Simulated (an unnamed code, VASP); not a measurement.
B3As2N in VASP and in the unnamed code

```xyz
6
Lattice="-1.5706 1.5706 6.6409 1.5706 -1.5706 6.6409 1.5706 1.5706 -6.6409" Properties=species:S:1:pos:R:3 pbc="T T T"
N     0.0000    0.0000    0.0000
B     0.0000    1.5706    0.8461
B     1.5706    0.0000    3.3205
B     0.0000    1.5706    5.7948
As    0.0000    0.0000    8.7324
As    0.0000    0.0000    4.5494
```

Alike in both runs: task single point; functional PBE; k mesh 12 × 12 × 12; occupations fermi-dirac, width 0.02 eV; no spin polarisation.

|  | VASP | unnamed code |
| --- | --- | --- |
| version | VASP 6.6.1 | unnamed code |
| potentials or method | VASP PAW PBE potentials, release 64 (N, B, As_d) | plane waves, PAW |
| plane-wave cutoff (eV) | 700 | 420 |
| valence electrons in the cell | 44 | 44 |

|  | VASP | unnamed code | unnamed code less VASP |
| --- | --- | --- | --- |
| pressure (GPa) | 2.2 | 2.4 | +0.25 |
| rms of the force components (eV/Å) | 0.066 | 0.074 | +0.0072 |

With one functional, cell and mesh, what is left measures potentials, basis and numerics.

How long it took:

- unnamed code: 8.4 s of wall time on 4 threads of an Arm Neoverse V2, started by `dft run input.yaml --threads 4 --pin off --max-ram 6451MiB --backend cpu --events-out ev --progress --plain --runs-dir out`.

Each run was timed once on a host shared with other jobs, which can slow it. A time includes anything else that the run computed. The unnamed code was a development build.
